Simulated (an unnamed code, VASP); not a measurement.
## One calculation of GeN, two programs

Contents of INCAR:

```
SYSTEM = GeN
ALGO = Normal ; EDIFF = 1E-6
EDIFFG = -0.04 ; ENCUT = 600
GGA = PE ; IBRION = 2
ISIF = 3 ; ISMEAR = 0
LASPH = .True. ; LCHARG = .False.
LREAL = .False. ; LWAVE = .False.
NELM = 80 ; NSW = 90
PREC = Accurate ; SIGMA = 0.1
```

KPOINTS

```
k-points
0
Gamma
  6 6 6
  0 0 0
```

File POSCAR:

```
GeN
1.0
    1.9312889964     -4.5421056026      0.0000000000
    1.9312889964      4.5421056026      0.0000000000
    0.0000000000      0.0000000000      3.2903442160
Ge N
2 2
Direct
    0.6400000000      0.3600000000      0.2500000000
    0.3600000000      0.6400000000      0.7500000000
    0.9300000000      0.0700000000      0.2500000000
    0.0700000000      0.9300000000      0.7500000000
```

Input for the unnamed code:

```yaml
crystal:
  lattice:
    - [1.9312889964, -4.5421056026, 0.0]
    - [1.9312889964, 4.5421056026, 0.0]
    - [0.0, 0.0, 3.290344216]
  atoms:
    - { symbol: Ge, position: [0.64, 0.36, 0.25] }
    - { symbol: Ge, position: [0.36, 0.64, 0.75] }
    - { symbol: "N", position: [0.93, 0.07, 0.25] }
    - { symbol: "N", position: [0.07, 0.93, 0.75] }
basis:
  ecutwfc: 420
kpoints:
  mp_grid: { grid: [6, 6, 6] }
hamiltonian:
  xc: pbe
scf:
  occupations: { method: gaussian, width: 0.1 }
  lower_state_search: "off"
output:
  forces: true
  stress: true
  eigenvalues: true
relax:
  adjacent_minimum: "off"
  f_tol: 0.04
  max_steps: 70
  cell: { stress_tol: 0.4 }
```

Alike in both runs: task relaxation of cell and atoms; functional PBE; k mesh 6 × 6 × 6; occupations gaussian, width 0.1 eV; no spin polarisation.

|  | VASP | unnamed code |
| --- | --- | --- |
| version | VASP 6.6.1 | unnamed code |
| potentials or method | VASP PAW PBE potentials, release 64 (Ge_d, N), cutoff 600 eV | scalar-relativistic, plane waves, PAW |
| valence electrons in the cell | 38 | 38 |

The unnamed code gave:

| Property | Result |
| --- | --- |
| gap on the k mesh at the Fermi level, each at its own relaxed structure (eV) | none |
| relaxed volume (Å³/atom) | 11.65 |
| relaxed length of the cell vector where the two differ most in proportion (Å) | 5.331 |

**Question.** Estimate VASP's values.

**Answer.** gap on the k mesh at the Fermi level, each at its own relaxed structure (eV): none; relaxed volume (Å³/atom): 11.56; relaxed length of the cell vector where the two differ most in proportion (Å): 5.297.

A gap of «none» marks a metal or a gap that the smearing closes.

Noted on VASP's run: the volume moved by over 15 %.

Time and hardware:

|  | unnamed code | VASP |
| --- | --- | --- |
| wall time | 65 s | not given |
| run on | 1 thread | 1 core |
| processor | Arm Neoverse V1 | Intel Xeon 6975P-C (Granite Rapids) |
| launch command | `dft run input.yaml --threads 1 --pin off --max-ram 2560MiB --backend cpu --events-out ev --progress --plain --runs-dir out` | `mpirun -np 1 vasp_std > vasp.out` |

Each time is that of a single run on a host shared with other jobs, which can slow it. The unnamed code's time covers its whole relaxation, of 16 steps. The unnamed code was a development build. These times show the scale of the cost.
